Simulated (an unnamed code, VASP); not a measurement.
**One calculation of B, two programs**

```
B
1.0
     2.10059    0.00000    0.00000
    -1.05030    1.81917    0.00000
     0.00000    0.00000    3.43027
B
2
Direct
  0.33333 0.66667 0.25000
  0.66667 0.33333 0.75000
```

Alike in both runs: task relaxation of cell and atoms; functional r2SCAN; k mesh 17 × 17 × 9; occupations fermi-dirac, width 0.1 eV; no spin polarisation.

|  | VASP | unnamed code |
| --- | --- | --- |
| version | VASP 6.6.1 | unnamed code |
| potentials or method | VASP PAW PBE potentials, release 64 (B), cutoff 600 eV | plane waves (500 eV) with PAW, scalar-relativistic |
| valence electrons in the cell | 6 | 6 |

```csv
,VASP,unnamed code,unnamed code less VASP
relaxed volume (Å³/atom),7.84,9.81,+1.968
relaxed cell length with the largest relative difference (Å),6.203,7.766,+1.5633
```

VASP's potentials were made for PBE, not for r2SCAN. One of these differences is far larger than is usual between the two programs; its cause wasn't traced.

Noted on VASP's run: the volume moved by over 15 %.

How long it took:

- unnamed code: 112 s of wall time on 1 thread of an Intel Xeon Platinum 8259CL (Skylake/Cascade Lake), started by `dft run input.yaml --threads 1 --pin off --max-ram 3584MiB --backend cpu --events-out ev --progress --plain --runs-dir out`.

Each time is that of a single run on a shared host, so it is rough. The unnamed code's time covers its whole relaxation, of 36 steps. The unnamed code was a development build.
